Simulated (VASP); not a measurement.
# BiP (Pm-3m) in VASP: further runs

Runs on BiP. Level: PBE. Tasks: single point.

Program: VASP 6.6.1. These are calculated values, not measurements. Logs are shortened: lines on timing, memory, paths and dates and some standing lists are left out, and cuts for length are marked.

### Step 1. The cell of the first run

The structure is cubic, space group Pm-3m (No. 221). The conventional cell has a = 3.601 Å, b = 3.601 Å, c = 3.601 Å, α = 90.00°, β = 90.00°, γ = 90.00°. Bi (site symmetry m-3m) has 8 P at 3.12 Å and 6 Bi at 3.60 Å within 4.1 Å. Within 4.1 Å of P (site symmetry m-3m) lie 8 Bi at 3.12 Å and 6 P at 3.60 Å.

### Step 2. Single point, PBE

The input, INCAR:

```
SYSTEM = BiP
ALGO = Normal
EDIFF = 1E-6
ENCUT = 500
GGA = PE
GGA_COMPAT = .FALSE.
ISIF = 2
ISMEAR = 0
LASPH = .TRUE.
LCHARG = .TRUE.
LELF = .TRUE.
LREAL = .FALSE.
LVHAR = .TRUE.
LWAVE = .FALSE.
NBANDS = 17
NELM = 120
PREC = Accurate
SIGMA = 0.05
```

The input, KPOINTS:

```
k-points
0
G
  6 6 6
  0 0 0
```

The input, POSCAR:

```
BiP
1.0
    3.6007185451      0.0000000000      0.0000000000
    0.0000000000      3.6007185451      0.0000000000
    0.0000000000      0.0000000000      3.6007185451
Bi P
1 1
Direct
    0.0000000000      0.0000000000      0.0000000000
    0.5000000000      0.5000000000      0.5000000000
```

Potentials or basis: VASP PAW PBE potentials, release 64 (Bi_d, P).

Command:

```
cat potpaw_PBE.64/Bi_d/POTCAR potpaw_PBE.64/P/POTCAR > POTCAR
mpirun -np 1 vasp_std > vasp.out
```

OUTCAR:

```text
SYSTEM = BiP
   EDIFF = 1E-6
   ENCUT = 500
   GGA = PE
   ISIF = 2
   ISMEAR = 0
   LASPH = .TRUE.
   LREAL = .FALSE.
   NELM = 120
   PREC = Accurate

 ion  position               nearest neighbor table
   1  0.000  0.000  0.000-   2 3.12   2 3.12   2 3.12   2 3.12   2 3.12   2 3.12   2 3.12   2 3.12

   2  0.500  0.500  0.500-   1 3.12   1 3.12   1 3.12   1 3.12   1 3.12   1 3.12   1 3.12   1 3.12

  LATTYP: Found a simple cubic cell.
 ALAT       =     3.6007185451

  Lattice vectors:

 A1 = (   3.6007185451,   0.0000000000,   0.0000000000)
 A2 = (   0.0000000000,   3.6007185451,   0.0000000000)
 A3 = (   0.0000000000,   0.0000000000,   3.6007185451)

Analysis of symmetry for initial positions (statically):
=====================================================================
 Subroutine PRICEL returns:
 Original cell was already a primitive cell.

 Routine SETGRP: Setting up the symmetry group for a
 simple cubic supercell.

 Subroutine GETGRP returns: Found 48 space group operations
 (whereof 48 operations were pure point group operations)
 out of a pool of 48 trial point group operations.

The static configuration has the point symmetry O_h .

Analysis of symmetry for dynamics (positions and initial velocities):
=====================================================================
 Subroutine PRICEL returns:
 Original cell was already a primitive cell.

 Routine SETGRP: Setting up the symmetry group for a
 simple cubic supercell.

 Subroutine GETGRP returns: Found 48 space group operations
 (whereof 48 operations were pure point group operations)
 out of a pool of 48 trial point group operations.

The dynamic configuration has the point symmetry O_h .

 Subroutine INISYM returns: Found 48 space group operations
 (whereof 48 operations are pure point group operations),
 and found     1 'primitive' translations

----------------------------------------------------------------------------------------

                                     Primitive cell

  volume of cell :      46.6839

  direct lattice vectors                    reciprocal lattice vectors
     3.600718545  0.000000000  0.000000000     0.277722346  0.000000000  0.000000000
     0.000000000  3.600718545  0.000000000     0.000000000  0.277722346  0.000000000
     0.000000000  0.000000000  3.600718545     0.000000000  0.000000000  0.277722346

  length of vectors
     3.600718545  3.600718545  3.600718545     0.277722346  0.277722346  0.277722346

[... 74 lines left out ...]
   NELM   =    120;   NELMIN=  2; NELMDL= -5     # of ELM steps
   EDIFF  = 0.1E-05   stopping-criterion for ELM
   LREAL  =      F    real-space projection
   EDIFFG = 0.1E-04   stopping-criterion for IOM
   NSW    =      0    number of steps for IOM
   IBRION =     -1    ionic relax: 0-MD 1-quasi-New 2-CG
   NFREE  =      0    steps in history (QN), initial steepest desc. (CG)
   ISIF   =      2    stress and relaxation
   ISYM   =      2    0-nonsym 1-usesym 2-fastsym
   POTIM  = 0.5000    time-step for ionic-motion
   TEBEG  =    0.0;   TEEND  =   0.0 temperature during run
   PSTRESS=    0.0 pullay stress
   NELECT =      20.0000    total number of electrons
   NUPDOWN=      -1.0000    fix difference up-down
   EMIN   =  10.00;   EMAX   =-10.00  energy-range for DOS
   EFERMI =   0.00;   METHOD = LEGACY
   ISMEAR =     0;   SIGMA  =   0.05  broadening in eV -4-tet -1-fermi 0-gaus
   EFERMI_NEDOS =   21; number of points for ismear=-14 and -15
   IALGO  =     38    algorithm
   IMIX   =      4    mixing-type and parameters
     AMIX     =   0.40;   BMIX     =  1.00
     AMIX_MAG =   1.60;   BMIX_MAG =  1.00
  volume/ion in A,a.u.               =      23.34       157.52
  Fermi-wavevector in a.u.,A,eV,Ry     =   1.234134  2.332175 20.722853  1.523087
  Thomas-Fermi vector in A             =   2.368836
   LORBIT       =      0    0 simple, 1 ext, 2 COOP (PROOUT), +10 PAW based schemes
   GGA     = PE    functional components
   LHFCALC =     F    Hartree Fock is set to
   AEXX    =    0.0000 exact exchange contribution
   IVDW    =     0    specifies the selected vdW correction
   LEPSILON=     F    determine dielectric tensor
   LRPA    =     F    only Hartree local field effects (RPA)
 non-spin polarized calculation
 Gauss-broadening in eV      SIGMA  =   0.05
  energy-cutoff  :      500.00
  volume of cell :       46.68
 maximum number of plane-waves:      1213
 NGX is ok and might be reduce to    28

 number of electron      19.9999992 magnetization

 Free energy of the ion-electron system (eV)
  ---------------------------------------------------
  ext. energy  EPLUGINS =         0.00000000
  ---------------------------------------------------
  free energy    TOTEN  =        -8.37476650 eV

  energy without entropy =       -8.37041512  energy(sigma->0) =       -8.37259081

 E-fermi :   8.1218     XC(G=0): -10.6171

 val. band max:        8.1121238984   @ k =   0.5000   0.1667   0.1667
 cond. band min:       8.1609311624   @ k =   0.3333   0.3333   0.3333
 fundamental gap:      0.0488072640
 Fermi energy:         8.1217535117

 k-point     1 :       0.0000    0.0000    0.0000
  band No.  band energies     occupation
      1     -15.2317      2.00000
      2     -15.2317      2.00000
      3     -15.1027      2.00000
      4     -15.1027      2.00000
      5     -15.1027      2.00000
      6      -5.9838      2.00000
[... 377 lines left out ...]
      4     -15.0643      2.00000
      5     -15.0643      2.00000
      6      -1.2636      2.00000
[... 9 lines left out ...]
     16      22.7188      0.00000
     17      23.8322      0.00000

------------------------ aborting loop because EDIFF is reached ----------------------------------------

  FORCE on cell =-STRESS in cart. coord.  units (eV):
  Direction    XX          YY          ZZ          XY          YZ          ZX
  --------------------------------------------------------------------------------------
  -------------------------------------------------------------------------------------
  Total       -0.1614875     -0.1614875     -0.1614875      0.0000000      0.0000000      0.0000000
  in kB       -5.5421966     -5.5421966     -5.5421966      0.0000000      0.0000000      0.0000000
  external PRESSURE =      -5.5421966 kB  Pullay stress =       0.0000000 kB

 VOLUME and BASIS-vectors are now :
 -----------------------------------------------------------------------------
  energy-cutoff  :      500.00
  volume of cell :       46.68
      direct lattice vectors                 reciprocal lattice vectors
     3.600718545  0.000000000  0.000000000     0.277722346  0.000000000  0.000000000
     0.000000000  3.600718545  0.000000000     0.000000000  0.277722346  0.000000000
     0.000000000  0.000000000  3.600718545     0.000000000  0.000000000  0.277722346

 POSITION                                       TOTAL-FORCE (eV/Angst)
 -----------------------------------------------------------------------------------
      0.00000      0.00000      0.00000         0.000000      0.000000      0.000000
      1.80036      1.80036      1.80036         0.000000      0.000000      0.000000
 -----------------------------------------------------------------------------------
    total drift:                               -0.000000      0.000000     -0.000000

  FREE ENERGIE OF THE ION-ELECTRON SYSTEM (eV)
  ---------------------------------------------------
  free  energy   TOTEN  =        -8.3747665002 eV

  energy  without entropy=       -8.3704151174  energy(sigma->0) =       -8.37259081
```

OSZICAR:

```text
N       E                     dE             d eps       ncg     rms          rms(c)
DAV:   1     0.143513347870E+03    0.14351E+03   -0.99898E+03   680   0.126E+03
DAV:   2     0.402003070883E+00   -0.14311E+03   -0.14009E+03   730   0.333E+02
DAV:   3    -0.848933416556E+01   -0.88913E+01   -0.88064E+01   874   0.826E+01
DAV:   4    -0.869465713483E+01   -0.20532E+00   -0.20411E+00   848   0.131E+01
DAV:   5    -0.870217348847E+01   -0.75164E-02   -0.75160E-02  1001   0.233E+00    0.307E+00
DAV:   6    -0.837387835681E+01    0.32830E+00   -0.12650E+00   966   0.592E+00    0.169E+00
DAV:   7    -0.837662460955E+01   -0.27463E-02   -0.67937E-02   766   0.146E+00    0.102E+00
DAV:   8    -0.837486482396E+01    0.17598E-02   -0.69742E-03   845   0.712E-01    0.193E-01
DAV:   9    -0.837475794478E+01    0.10688E-03   -0.89266E-04   907   0.192E-01    0.773E-02
DAV:  10    -0.837493088981E+01   -0.17295E-03   -0.80483E-04   892   0.125E-01    0.904E-02
DAV:  11    -0.837476611006E+01    0.16478E-03   -0.50117E-04   928   0.105E-01    0.864E-03
DAV:  12    -0.837476809434E+01   -0.19843E-05   -0.26341E-05   868   0.388E-02    0.758E-03
DAV:  13    -0.837476655841E+01    0.15359E-05   -0.48705E-06   760   0.109E-02    0.111E-03
DAV:  14    -0.837476650024E+01    0.58173E-07   -0.43770E-07   425   0.382E-03
   1 F= -.83747665E+01 E0= -.83725908E+01  d E =-.435138E-02
```

stdout:

```text
POSCAR found type information on POSCAR BiP
 POSCAR found :  2 types and       2 ions
 scaLAPACK will be used
 LDA part: xc-table for (Slater+PW92), standard interpolation
 POSCAR, INCAR and KPOINTS ok, starting setup
 FFT: planning ... GRIDC
 FFT: planning ... GRID_SOFT
 FFT: planning ... GRID
 WAVECAR not read
 entering main loop
```

Wall time 13 s (1 thread of Intel Xeon (Emerald Rapids), shared host); peak memory 0.16 GiB.

Results:

```yaml
Free_energy: -8.3748 eV
Pressure: -0.6 GPa
Band_gap_on_the_k_mesh: zero (bands 10 and 11 overlap by 3.18 eV)
```

Levels at points of the mesh, in eV from the Fermi level:
| k point | band 7 | band 8 | band 9 | band 10 | band 11 | band 12 | band 13 | band 14 |
| --- | --- | --- | --- | --- | --- | --- | --- | --- |
| (0.00, 0.00, 0.00) | -6.90 | -2.02 | -2.02 | -2.02 | 3.67 | 3.67 | 5.63 | 5.63 |
| (0.50, 0.00, 0.00) | -10.76 | -0.48 | -0.39 | 0.07 | 0.07 | 1.64 | 1.64 | 5.19 |
| (0.50, 0.50, 0.00) | -9.33 | -5.70 | -5.70 | 0.51 | 3.39 | 3.75 | 3.75 | 6.42 |
| (0.50, 0.50, 0.50) | -8.68 | -2.71 | -2.71 | -2.71 | -2.67 | -2.67 | -2.67 | 14.60 |

Caveat: spin-orbit coupling is left out, which moves the levels of the heavy elements.

### Step 3. Single point, PBE

This run uses another cell than the first one, of 23.58 Å³/atom.

The input, INCAR:

```
SYSTEM = BiP
PREC     = Accurate       ! precision mode
ENCUT    = 500            ! plane-wave cutoff, eV
EDIFF    = 1E-6           ! SCF threshold, eV
ISMEAR   = 0              ! smearing method
SIGMA    = 0.05           ! smearing width, eV
LREAL    = .False.        ! projectors in reciprocal space
LASPH    = .True.         ! aspherical terms in the spheres
NELM     = 120            ! most SCF steps
ALGO     = Normal         ! electronic algorithm
ISIF     = 2              ! what is computed and relaxed
LWAVE    = .False.        ! write WAVECAR
LCHARG   = .False.        ! write CHGCAR
GGA      = PE             ! functional
NBANDS   = 17             ! bands
GGA_COMPAT= .False.
```

The input, KPOINTS:

```
Automatic mesh
0
Gamma
  6 6 6
  0 0 0
```

The input, POSCAR:

```
BiP
1.0
    3.6130579846      0.0000000000      0.0000000000
    0.0000000000      3.6130579846      0.0000000000
    0.0000000000      0.0000000000      3.6130579846
Bi P
1 1
Direct
    0.0000000000      0.0000000000      0.0000000000
    0.5000000000      0.5000000000      0.5000000000
```

Potentials or basis: VASP PAW PBE potentials, release 64 (Bi_d, P).

Command:

```
cat potpaw_PBE.64/Bi_d/POTCAR potpaw_PBE.64/P/POTCAR > POTCAR
mpirun -np 1 vasp_std > vasp.out
```

OUTCAR:

```text
SYSTEM = BiP
   PREC = Accurate
   ENCUT = 500
   EDIFF = 1E-6
   ISMEAR = 0
   LREAL = .False.
   LASPH = .True.
   NELM = 120
   ISIF = 2
   GGA = PE

 ion  position               nearest neighbor table
   1  0.000  0.000  0.000-   2 3.13   2 3.13   2 3.13   2 3.13   2 3.13   2 3.13   2 3.13   2 3.13

   2  0.500  0.500  0.500-   1 3.13   1 3.13   1 3.13   1 3.13   1 3.13   1 3.13   1 3.13   1 3.13

  LATTYP: Found a simple cubic cell.
 ALAT       =     3.6130579846

  Lattice vectors:

 A1 = (   3.6130579846,   0.0000000000,   0.0000000000)
 A2 = (   0.0000000000,   3.6130579846,   0.0000000000)
 A3 = (   0.0000000000,   0.0000000000,   3.6130579846)

Analysis of symmetry for initial positions (statically):
=====================================================================
 Subroutine PRICEL returns:
 Original cell was already a primitive cell.

 Routine SETGRP: Setting up the symmetry group for a
 simple cubic supercell.

 Subroutine GETGRP returns: Found 48 space group operations
 (whereof 48 operations were pure point group operations)
 out of a pool of 48 trial point group operations.

The static configuration has the point symmetry O_h .

Analysis of symmetry for dynamics (positions and initial velocities):
=====================================================================
 Subroutine PRICEL returns:
 Original cell was already a primitive cell.

 Routine SETGRP: Setting up the symmetry group for a
 simple cubic supercell.

 Subroutine GETGRP returns: Found 48 space group operations
 (whereof 48 operations were pure point group operations)
 out of a pool of 48 trial point group operations.

The dynamic configuration has the point symmetry O_h .

 Subroutine INISYM returns: Found 48 space group operations
 (whereof 48 operations are pure point group operations),
 and found     1 'primitive' translations

----------------------------------------------------------------------------------------
[... 106 lines left out ...]
   IMIX   =      4    mixing-type and parameters
     AMIX     =   0.40;   BMIX     =  1.00
     AMIX_MAG =   1.60;   BMIX_MAG =  1.00
  volume/ion in A,a.u.               =      23.58       159.14
  Fermi-wavevector in a.u.,A,eV,Ry     =   1.229919  2.324210 20.581548  1.512701
  Thomas-Fermi vector in A             =   2.364788
   LORBIT       =      0    0 simple, 1 ext, 2 COOP (PROOUT), +10 PAW based schemes
   GGA     = PE    functional components
   LHFCALC =     F    Hartree Fock is set to
   AEXX    =    0.0000 exact exchange contribution
   IVDW    =     0    specifies the selected vdW correction
   LEPSILON=     F    determine dielectric tensor
   LRPA    =     F    only Hartree local field effects (RPA)
 non-spin polarized calculation
 Gauss-broadening in eV      SIGMA  =   0.05
  energy-cutoff  :      500.00
  volume of cell :       47.17
 maximum number of plane-waves:      1222
 NGX is ok and might be reduce to    28

 number of electron      19.9999989 magnetization

 Free energy of the ion-electron system (eV)
  ---------------------------------------------------
  ext. energy  EPLUGINS =         0.00000000
  ---------------------------------------------------
  free energy    TOTEN  =        -8.37217137 eV

  energy without entropy =       -8.36791971  energy(sigma->0) =       -8.37004554

 E-fermi :   7.9973     XC(G=0): -10.5691

 val. band max:        7.9887328921   @ k =   0.5000   0.1667   0.1667
 cond. band min:       8.0407377844   @ k =   0.3333   0.3333   0.3333
 fundamental gap:      0.0520048923
 Fermi energy:         7.9973365733

 k-point     1 :       0.0000    0.0000    0.0000
  band No.  band energies     occupation
      1     -15.3594      2.00000
      2     -15.3594      2.00000
      3     -15.2348      2.00000
      4     -15.2348      2.00000
      5     -15.2348      2.00000
      6      -6.0352      2.00000
[... 377 lines left out ...]
      4     -15.1982      2.00000
      5     -15.1982      2.00000
      6      -1.4140      2.00000
[... 9 lines left out ...]
     16      22.4672      0.00000
     17      23.6300      0.00000

------------------------ aborting loop because EDIFF is reached ----------------------------------------

  FORCE on cell =-STRESS in cart. coord.  units (eV):
  Direction    XX          YY          ZZ          XY          YZ          ZX
  --------------------------------------------------------------------------------------
  -------------------------------------------------------------------------------------
  Total       -0.3727834     -0.3727834     -0.3727834     -0.0000000     -0.0000000     -0.0000000
  in kB      -12.6631680    -12.6631680    -12.6631680     -0.0000000     -0.0000000     -0.0000000
  external PRESSURE =     -12.6631680 kB  Pullay stress =       0.0000000 kB

 VOLUME and BASIS-vectors are now :
 -----------------------------------------------------------------------------
  energy-cutoff  :      500.00
  volume of cell :       47.17
      direct lattice vectors                 reciprocal lattice vectors
     3.613057985  0.000000000  0.000000000     0.276773859  0.000000000  0.000000000
     0.000000000  3.613057985  0.000000000     0.000000000  0.276773859  0.000000000
     0.000000000  0.000000000  3.613057985     0.000000000  0.000000000  0.276773859

 POSITION                                       TOTAL-FORCE (eV/Angst)
 -----------------------------------------------------------------------------------
      0.00000      0.00000      0.00000         0.000000      0.000000      0.000000
      1.80653      1.80653      1.80653         0.000000      0.000000      0.000000
 -----------------------------------------------------------------------------------
    total drift:                               -0.000000      0.000000     -0.000000

  FREE ENERGIE OF THE ION-ELECTRON SYSTEM (eV)
  ---------------------------------------------------
  free  energy   TOTEN  =        -8.3721713703 eV

  energy  without entropy=       -8.3679197134  energy(sigma->0) =       -8.37004554
```

stdout:

```text
POSCAR found type information on POSCAR BiP
 POSCAR found :  2 types and       2 ions
 scaLAPACK will be used
 LDA part: xc-table for (Slater+PW92), standard interpolation
 POSCAR, INCAR and KPOINTS ok, starting setup
 FFT: planning ... GRIDC
 FFT: planning ... GRID_SOFT
 FFT: planning ... GRID
 WAVECAR not read
 entering main loop
```

Wall time 9 s (1 thread of Intel Xeon 8481C, shared host); peak memory 0.16 GiB.

What came out:

```
Free energy            : -8.3722 eV
Pressure               : -1.3 GPa
Band gap on the k mesh : zero (bands 10 and 11 overlap by 3.14 eV)
```

Levels at points of the mesh, in eV from the Fermi level:
```csv
k point,band 7,band 8,band 9,band 10,band 11,band 12,band 13,band 14
"(0.00, 0.00, 0.00)",-6.95,-2.00,-2.00,-2.00,3.69,3.69,5.55,5.55
"(0.50, 0.00, 0.00)",-10.72,-0.51,-0.42,0.07,0.07,1.62,1.62,5.21
"(0.50, 0.50, 0.00)",-9.32,-5.64,-5.64,0.50,3.33,3.70,3.70,6.39
"(0.50, 0.50, 0.50)",-8.68,-2.68,-2.68,-2.68,-2.64,-2.64,-2.64,14.47
```

Caveat: spin-orbit coupling is left out, which moves the levels of the heavy elements.

The gap in the log of VASP goes by the Fermi energy; the results here count the filled bands.